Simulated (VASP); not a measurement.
# Nb2PdSe4 in VASP: notebook

Runs on Nb2PdSe4. Level: PBE. Tasks: relaxation of cell and atoms, single point.

All numbers are computed with VASP 6.6.1; they aren't measurements. Logs are shortened: lines on timing, memory, paths and dates and some standing lists are left out, and cuts for length are marked.

## (1) The cell of the first run

The structure is trigonal, space group P-3m1 (No. 164). The conventional cell has a = 3.550 Å, b = 3.550 Å, c = 13.980 Å, α = 90.00°, β = 90.00°, γ = 120.00°. Nb (site symmetry 3m) has 6 Se at 2.65 Å and 1 Pd at 3.50 Å within 3.5 Å. Pd (site symmetry -3m) has 6 Se at 2.74 Å and 2 Nb at 3.50 Å and 6 Pd at 3.55 Å within 3.6 Å. Se (site symmetry 3m) has 3 Nb at 2.65 Å and 3 Pd at 2.74 Å and 1 Se at 3.36 Å within 3.5 Å. Within 3.5 Å of Se (site symmetry 3m) lie 3 Nb at 2.65 Å and 1 Se at 3.36 Å.

## (2) Relaxation of cell and atoms, PBE

Input file INCAR:

```
PREC     = Accurate       # precision mode
ENCUT    = 600            # plane-wave cutoff, eV
EDIFF    = 1E-6           # SCF threshold, eV
ISMEAR   = 0              # smearing method
SIGMA    = 0.15           # smearing width, eV
LREAL    = F              # projectors in reciprocal space
LASPH    = T              # aspherical terms in the spheres
NELM     = 100            # most SCF steps
ALGO     = Normal         # electronic algorithm
ISIF     = 3              # what is computed and relaxed
LWAVE    = F              # write WAVECAR
LCHARG   = F              # write CHGCAR
GGA      = PE             # functional
IBRION   = 2              # ionic algorithm
NSW      = 36             # ionic steps
EDIFFG   = -0.08          # ionic threshold
```

Input file KPOINTS:

```
regular mesh
0
Gamma
  4 4 1
```

Input file POSCAR:

```
Nb2PdSe4
1.0
    3.5500000000      0.0000000000      0.0000000000
   -1.7750000000      3.0743901800      0.0000000000
    0.0000000000      0.0000000000     13.9800000000
Nb Pd Se
2 1 4
Direct
    0.0000000000      0.0000000000      0.2500000000
    0.0000000000      0.0000000000      0.7500000000
    0.0000000000      0.0000000000      0.0000000000
    0.3333333300      0.6666666700      0.1300000000
    0.3333333300      0.6666666700      0.3700000000
    0.6666666700      0.3333333300      0.6300000000
    0.6666666700      0.3333333300      0.8700000000
```

Potentials or basis: VASP PAW PBE potentials, release 64 (Nb_sv, Pd, Se).

The run is started by

```
> cat potpaw_PBE.64/Nb_sv/POTCAR potpaw_PBE.64/Pd/POTCAR potpaw_PBE.64/Se/POTCAR > POTCAR
> mpirun -np 1 vasp_std > vasp.out
```

OUTCAR:

```text
PREC = Accurate
   ENCUT = 600
   EDIFF = 1E-6
   ISMEAR = 0
   LREAL = F
   LASPH = T
   NELM = 100
   ISIF = 3
   GGA = PE
   IBRION = 2
   NSW = 36
   EDIFFG = -0.08

 ion  position               nearest neighbor table
   1  0.000  0.000  0.250-   4 2.65   5 2.65   4 2.65   5 2.65   4 2.65   5 2.65
   2  0.000  0.000  0.750-   6 2.65   7 2.65   6 2.65   7 2.65   6 2.65   7 2.65
   3  0.000  0.000  0.000-   4 2.74   7 2.74   4 2.74   7 2.74   7 2.74   4 2.74
   4  0.333  0.667  0.130-   1 2.65   1 2.65   1 2.65   3 2.74   3 2.74   3 2.74
   5  0.333  0.667  0.370-   1 2.65   1 2.65   1 2.65
   6  0.667  0.333  0.630-   2 2.65   2 2.65   2 2.65
   7  0.667  0.333  0.870-   2 2.65   2 2.65   2 2.65   3 2.74   3 2.74   3 2.74

  LATTYP: Found a hexagonal cell.
 ALAT       =     3.5500000000
 C/A-ratio  =     3.9380281690

  Lattice vectors:

 A1 = (   3.5500000000,   0.0000000000,   0.0000000000)
 A2 = (  -1.7750000000,   3.0743901800,   0.0000000000)
 A3 = (   0.0000000000,   0.0000000000,  13.9800000000)

Analysis of symmetry for initial positions (statically):
=====================================================================
 Subroutine PRICEL returns:
 Original cell was already a primitive cell.

 Routine SETGRP: Setting up the symmetry group for a
 hexagonal supercell.

 Subroutine GETGRP returns: Found 12 space group operations
 (whereof 12 operations were pure point group operations)
 out of a pool of 24 trial point group operations.

The static configuration has the point symmetry D_3d.

Analysis of symmetry for dynamics (positions and initial velocities):
=====================================================================
 Subroutine PRICEL returns:
 Original cell was already a primitive cell.

 Routine SETGRP: Setting up the symmetry group for a
 hexagonal supercell.

 Subroutine GETGRP returns: Found 12 space group operations
 (whereof 12 operations were pure point group operations)
 out of a pool of 24 trial point group operations.

The dynamic configuration has the point symmetry D_3d.

 Subroutine INISYM returns: Found 12 space group operations
 (whereof 12 operations are pure point group operations),
 and found     1 'primitive' translations

----------------------------------------------------------------------------------------
[... 68 lines left out ...]
   dimension x,y,z NGXF=    56 NGYF=   56 NGZF=  224
   ions per type =               2   1   4
   NGX,Y,Z   is equivalent  to a cutoff of  13.11, 13.11, 13.32 a.u.
   NGXF,Y,Z  is equivalent  to a cutoff of  26.22, 26.22, 26.64 a.u.
 SYSTEM =  unknown system
   PREC   = accura    normal or accurate (medium, high low for compatibility)
   ISTART =      0    job   : 0-new  1-cont  2-samecut
   ICHARG =      2    charge: 1-file 2-atom 10-const
   ISPIN  =      1    spin polarized calculation?
   LNONCOLLINEAR =      F non collinear calculations
   LSORBIT =      F    spin-orbit coupling
   LASPH  =      T    aspherical Exc in radial PAW
   ENCUT  =  600.0 eV  44.10 Ry    6.64 a.u.   7.09  7.09 27.92*2*pi/ulx,y,z
   NELM   =    100;   NELMIN=  2; NELMDL= -5     # of ELM steps
   EDIFF  = 0.1E-05   stopping-criterion for ELM
   LREAL  =      F    real-space projection
   EDIFFG = -.8E-01   stopping-criterion for IOM
   NSW    =     36    number of steps for IOM
   IBRION =      2    ionic relax: 0-MD 1-quasi-New 2-CG
   NFREE  =      1    steps in history (QN), initial steepest desc. (CG)
   ISIF   =      3    stress and relaxation
   ISYM   =      2    0-nonsym 1-usesym 2-fastsym
   POTIM  = 0.5000    time-step for ionic-motion
   TEBEG  =    0.0;   TEEND  =   0.0 temperature during run
   PSTRESS=    0.0 pullay stress
   NELECT =      60.0000    total number of electrons
   NUPDOWN=      -1.0000    fix difference up-down
   EMIN   =  10.00;   EMAX   =-10.00  energy-range for DOS
   EFERMI =   0.00;   METHOD = LEGACY
   ISMEAR =     0;   SIGMA  =   0.15  broadening in eV -4-tet -1-fermi 0-gaus
   EFERMI_NEDOS =   21; number of points for ismear=-14 and -15
   IALGO  =     38    algorithm
   IMIX   =      4    mixing-type and parameters
     AMIX     =   0.40;   BMIX     =  1.00
     AMIX_MAG =   1.60;   BMIX_MAG =  1.00
  volume/ion in A,a.u.               =      21.80       147.09
  Fermi-wavevector in a.u.,A,eV,Ry     =   1.199390  2.266518 19.572474  1.438536
  Thomas-Fermi vector in A             =   2.335254
   LORBIT       =      0    0 simple, 1 ext, 2 COOP (PROOUT), +10 PAW based schemes
   GGA     = PE    functional components
   LHFCALC =     F    Hartree Fock is set to
   AEXX    =    0.0000 exact exchange contribution
   IVDW    =     0    specifies the selected vdW correction
   LEPSILON=     F    determine dielectric tensor
   LRPA    =     F    only Hartree local field effects (RPA)
 conjugate gradient relaxation of ions
 non-spin polarized calculation
 Gauss-broadening in eV      SIGMA  =   0.15
  energy-cutoff  :      600.00
  volume of cell :      152.58
 maximum number of plane-waves:      5115
   NGX = 15   NGY = 15   NGZ = 55

--------------------------------------- Ionic step        1  -------------------------------------------

 number of electron      60.0000000 magnetization

 Free energy of the ion-electron system (eV)
  ---------------------------------------------------
  ext. energy  EPLUGINS =         0.00000000
  ---------------------------------------------------
  free energy    TOTEN  =       -44.36275505 eV

  energy without entropy =      -44.30105943  energy(sigma->0) =      -44.33190724

------------------------ aborting loop because EDIFF is reached ----------------------------------------

  FORCE on cell =-STRESS in cart. coord.  units (eV):
  Direction    XX          YY          ZZ          XY          YZ          ZX
  --------------------------------------------------------------------------------------
  -------------------------------------------------------------------------------------
  Total       -2.4303723     -2.4303723     -4.7276689     -0.0000000      0.0000000     -0.0000000
  in kB      -25.5204826    -25.5204826    -49.6435836     -0.0000000      0.0000000     -0.0000000
  external PRESSURE =     -33.5615162 kB  Pullay stress =       0.0000000 kB
[... 233 lines left out ...]
--------------------------------------- Ionic step        7  -------------------------------------------

 number of electron      60.0000000 magnetization

 Free energy of the ion-electron system (eV)
  ---------------------------------------------------
  ext. energy  EPLUGINS =         0.00000000
  ---------------------------------------------------
  free energy    TOTEN  =       -44.46603130 eV

  energy without entropy =      -44.40842316  energy(sigma->0) =      -44.43722723

 E-fermi :   6.3056     XC(G=0): -10.5172

 val. band max:        6.1822454711   @ k =   0.2500   0.2500   0.0000
 cond. band min:       6.3430627667   @ k =   0.2500   0.2500   0.0000
 fundamental gap:      0.1608172956
 Fermi energy:         6.3055753439

 k-point     1 :       0.0000    0.0000    0.0000
  band No.  band energies     occupation
      1     -48.9138      2.00000
      2     -48.9138      2.00000
      3     -25.0497      2.00000
      4     -25.0493      2.00000
      5     -24.8869      2.00000
      6     -24.8869      2.00000
[... 179 lines left out ...]
  FREE ENERGIE OF THE ION-ELECTRON SYSTEM (eV)
  ---------------------------------------------------
  free  energy   TOTEN  =       -44.4660312990 eV

  energy  without entropy=      -44.4084231591  energy(sigma->0) =      -44.43722723

 reached required accuracy - stopping structural energy minimisation
```

OSZICAR:

```text
N       E                     dE             d eps       ncg     rms          rms(c)
DAV:   1     0.584480468430E+03    0.58448E+03   -0.31579E+04   288   0.173E+03
DAV:   2     0.763628213456E+01   -0.57684E+03   -0.56696E+03   364   0.522E+02
DAV:   3    -0.427163086101E+02   -0.50353E+02   -0.49614E+02   448   0.126E+02
[... 79 lines left out ...]
DAV:   4    -0.444660746359E+02    0.36625E-02   -0.17566E-02   380   0.779E-01    0.973E-02
DAV:   5    -0.444660287421E+02    0.45894E-04   -0.15660E-03   456   0.214E-01    0.418E-02
DAV:   6    -0.444660297996E+02   -0.10576E-05   -0.98576E-05   424   0.536E-02    0.201E-02
DAV:   7    -0.444660308511E+02   -0.10515E-05   -0.26503E-05   376   0.276E-02    0.501E-03
DAV:   8    -0.444660312990E+02   -0.44790E-06   -0.18485E-06   240   0.873E-03
   7 F= -.44466031E+02 E0= -.44437227E+02  d E =-.142562E-01
```

CONTCAR:

```text
Nb2PdSe4
   1.00000000000000
     3.5621698388987553   -0.0000000000000000   -0.0000000000000000
    -1.7810849194493776    3.0849295696130468    0.0000000000000000
    -0.0000000000000000   -0.0000000000000000   13.4069785808491364
  Nb              Pd              Se
     2     1     4
Direct
     0.0000000000000000    1.0000000000000000    0.2466303411784768
     0.0000000000000000    0.0000000000000000    0.7533696588215232
     0.0000000000000000    1.0000000000000000    0.0000000000000000
     0.3333333300000021    0.6666666699999979    0.1271931893659655
     0.3333333300000021    0.6666666699999979    0.3702990263646838
     0.6666666699999979    0.3333333300000021    0.6297009736353162
     0.6666666699999979    0.3333333300000021    0.8728068106340343

  0.00000000E+00  0.00000000E+00  0.00000000E+00
  0.00000000E+00  0.00000000E+00  0.00000000E+00
  0.00000000E+00  0.00000000E+00  0.00000000E+00
  0.00000000E+00  0.00000000E+00  0.00000000E+00
  0.00000000E+00  0.00000000E+00  0.00000000E+00
  0.00000000E+00  0.00000000E+00  0.00000000E+00
  0.00000000E+00  0.00000000E+00  0.00000000E+00
```

Wall time 2.9 min (1 thread of Intel Xeon Platinum 8375C at 2.90GHz (Ice Lake), shared host); peak memory 0.31 GiB.

Results:

```yaml
Free_energy: -44.4660 eV
Relaxed_volume: 21.05 Å³/atom
Relaxed_cell: a = 3.562 Å, b = 3.562 Å, c = 13.407 Å, α = 90.00°, β = 90.00°, γ = 120.00°
Space_group_after_relaxing_to_0.05_Å: P-3m1 (No. 164)
Energy_gained_by_relaxing: 14.8 meV/atom
Ionic_steps: 7
Pressure_after_relaxing: -0.3 GPa
Largest_force_after_relaxing: 0.051 eV/Å
Band_gap_on_the_k_mesh: zero (band 30 reaches 6.82 eV, above the bottom of band 31 at 6.34 eV)
```

Forces on the atoms (eV/Å):
```
Nb   0.000  0.000 -0.015
Nb   0.000  0.000  0.015
Pd   0.000  0.000  0.000
Se   0.000  0.000 -0.051
Se   0.000  0.000 -0.034
Se   0.000  0.000  0.034
Se   0.000  0.000  0.051
```

Step by step:
```csv
step,energy change (eV),largest force (eV/Å),pressure (GPa),volume (Å³)
1,0.0000,0.3473,-3.36,152.58
2,0.0040,0.7555,4.47,142.70
3,-0.0674,0.3513,0.23,147.58
4,-0.0838,0.2322,0.13,147.38
5,-0.0890,0.3254,0.09,147.19
6,-0.1007,0.1719,-0.13,147.27
7,-0.1033,0.0511,-0.28,147.33
```

Final structure:
```
Nb Pd Se
1.0
     3.56217    0.00000    0.00000
    -1.78108    3.08493    0.00000
     0.00000    0.00000   13.40698
Nb Pd Se
2 1 4
Direct
  0.00000 0.00000 0.24663
  0.00000 0.00000 0.75337
  0.00000 0.00000 0.00000
  0.33333 0.66667 0.12719
  0.33333 0.66667 0.37030
  0.66667 0.33333 0.62970
  0.66667 0.33333 0.87281
```

Caveat: the k points lie up to 0.51 Å⁻¹ apart in the final cell; this functional lacks dispersion, which binds the layers, so the pressure and a relaxed spacing across them are unreliable; the relaxation stopped at a loose force limit of 0.08 eV/Å, so its end isn't a converged minimum.

(Part 1 of 2 ends here.)
